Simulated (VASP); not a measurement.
A run of VASP 6.6.1 is set up as follows.

The input INCAR:

```
SYSTEM = Ba
ALGO     = Normal         ! electronic algorithm
EDIFF    = 1E-6           ! SCF threshold, eV
ENCUT    = 520            ! plane-wave cutoff, eV
GGA      = RP             ! functional
ISIF     = 2              ! what is computed and relaxed
ISMEAR   = -1             ! smearing method
IVDW     = 12             ! dispersion correction
LASPH    = .True.         ! aspherical terms in the spheres
LCHARG   = .True.         ! write CHGCAR
LNONCOLLINEAR= .True.         ! non-collinear magnetism
LORBIT   = 11             ! projections on sites
LREAL    = .False.        ! projectors in reciprocal space
LVHAR    = .True.       
LWAVE    = .False.        ! write WAVECAR
MAGMOM   = 0.354 0.354 0  ! initial moments
NBANDS   = 21             ! bands
NELM     = 150            ! most SCF steps
PREC     = Accurate       ! precision mode
SIGMA    = 0.1            ! smearing width, eV
```

Contents of KPOINTS:

```
k-points
0
Gamma
  6 6 6
  0 0 0
```

The input POSCAR:

```
Ba
1.0
   -2.5556595394      2.5556595394      2.5556595394
    2.5556595394     -2.5556595394      2.5556595394
    2.5556595394      2.5556595394     -2.5556595394
Ba
1
Direct
    0.0000000000      0.0000000000      0.0000000000
```

Potentials or basis: VASP PAW PBE potentials, release 64 (Ba_sv).

Launch:

```console
$ cat potpaw_PBE.64/Ba_sv/POTCAR > POTCAR
$ mpirun -np 1 vasp_ncl > vasp.out
```

Task: Predict the net moment.

Result: 0.00 μB per cell.

Task: Predict the band gap on the k mesh.

Result: Zero (bands 10 and 11 overlap by 0.61 eV).

Moments on the atoms (μB; x, y, z):
```
Ba  0.00 0.00 0.00
```

Caveat: the cell stands under tension; spin-orbit coupling is left out, which moves the levels of the heavy elements.

The RPBE+D3(BJ) single point behind this took 4.8 min of wall time on one MPI rank of Intel Xeon Platinum 8375C (Ice Lake). The host was shared with other jobs, which can slow a run.
